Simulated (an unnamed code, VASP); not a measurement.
Two plane-wave programs on SnSe5

```
Sn Se
1.0
     6.47263    0.00000    0.00000
    -3.23631    5.60546    0.00000
     0.00000    0.00000    3.91356
Sn Se
1 5
Direct
  0.00000 0.00000 0.00000
  0.65035 0.00000 0.50000
  0.66667 0.33333 0.00000
  0.34965 0.34965 0.50000
  0.00000 0.65035 0.50000
  0.33333 0.66667 0.00000
```

Change from the starting cell: species swapped into the MgPt5 type (P-62m, No. 189).

Alike in both runs: functional PBE; k mesh 6 × 6 × 10; occupations gaussian, width 0.1 eV; no spin polarisation.

The unnamed code relaxed the structure, and its values are those at the end. VASP's run is a single point on that final structure, the one shown.

|  | VASP | unnamed code |
| --- | --- | --- |
| version | VASP 6.6.1 | unnamed code |
| potentials or method | VASP PAW PBE potentials, release 64 (Sn_d, Se) | scalar-relativistic, plane waves, PAW |
| plane-wave cutoff (eV) | 520 | 420 |
| valence electrons in the cell | 44 | 94 |

```csv
,VASP,unnamed code,unnamed code less VASP
gap on the k mesh at the Fermi level (eV),none,none,-
pressure (GPa),0.0,0.0,-0.01
```

A gap of «none» marks a metal or a gap that the smearing closes. The functional is the same, so the differences come from potentials, cutoffs and numerics. VASP's potentials hold 44 valence electrons a cell and the unnamed code's 94, so a difference there can come from the potentials and not from the codes.

Cost of the runs:

|  | unnamed code | VASP |
| --- | --- | --- |
| wall time | 181 s | not given |
| run on | 1 thread | 1 core |
| processor | Arm Neoverse V1 | virtual AMD Turin |
| launch command | `dft run input.yaml --threads 1 --pin off --max-ram 2560MiB --backend cpu --events-out ev --progress --plain --runs-dir out` | `mpirun -np 1 vasp_std > vasp.out` |

Each time is that of a single run on a shared host, so it is rough. The unnamed code's time covers its whole relaxation, of 5 steps. The unnamed code was a development build. These times show the scale of the cost.
